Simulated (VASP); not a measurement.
A run of VASP 6.6.1:

File POSCAR:

```
Mg3CoO4
1.0
    3.8000000000      0.0000000000      0.0000000000
    0.0000000000      3.8000000000      0.0000000000
    0.0000000000      0.0000000000      3.8000000000
Co Mg O
1 3 4
Direct
    0.0000000000      0.0000000000      0.0000000000
    0.0000000000      0.5000000000      0.5000000000
    0.5000000000      0.0000000000      0.5000000000
    0.5000000000      0.5000000000      0.0000000000
    0.5000000000      0.5000000000      0.5000000000
    0.5000000000      0.0000000000      0.0000000000
    0.0000000000      0.5000000000      0.0000000000
    0.0000000000      0.0000000000      0.5000000000
```

The input INCAR.step1:

```
PREC = Accurate
ENCUT = 660
ISMEAR = -1
SIGMA = 0.1
LREAL = F
LASPH = T
NELM = 200
ISPIN = 2
MAGMOM = 3 0 0 0 0 0 0 0
LMAXMIX = 4
NBANDS = 34
GGA = PE
ALGO = Normal
EDIFF = 1E-5
LWAVE = T
LCHARG = F
GGA_COMPAT = F
```

File INCAR.step2:

```
PREC = Accurate
ENCUT = 660
EDIFF = 1E-6
ISMEAR = -1
SIGMA = 0.1
LREAL = F
LASPH = T
NELM = 200
ALGO = Normal
ISIF = 2
LWAVE = F
LCHARG = F
ISPIN = 2
MAGMOM = 3 0 0 0 0 0 0 0
LORBIT = 11
LMAXMIX = 4
METAGGA = R2SCAN
LMIXTAU = T
NBANDS = 34
ISTART = 1
GGA_COMPAT = F
```

File KPOINTS:

```
Automatic mesh
0
Gamma
  1 1 1
```

Potentials or basis: VASP PAW PBE potentials, release 64 (Co, Mg, O).

The run is started by

```sh
$ cat potpaw_PBE.64/Co/POTCAR potpaw_PBE.64/Mg/POTCAR potpaw_PBE.64/O/POTCAR > POTCAR
$ cp INCAR.step1 INCAR
$ mpirun -np 1 vasp_gam > vasp.out
$ cp INCAR.step2 INCAR
$ mpirun -np 1 vasp_gam > vasp.out
```

Hardware: 1 thread of Intel Xeon 8481C, with other jobs on the host.

Question: Estimate the wall time of this run.

Answer: It took 65 s on 1 thread of Intel Xeon 8481C, with other jobs on the host, peak memory 0.21 GiB. Counts: k points 1.
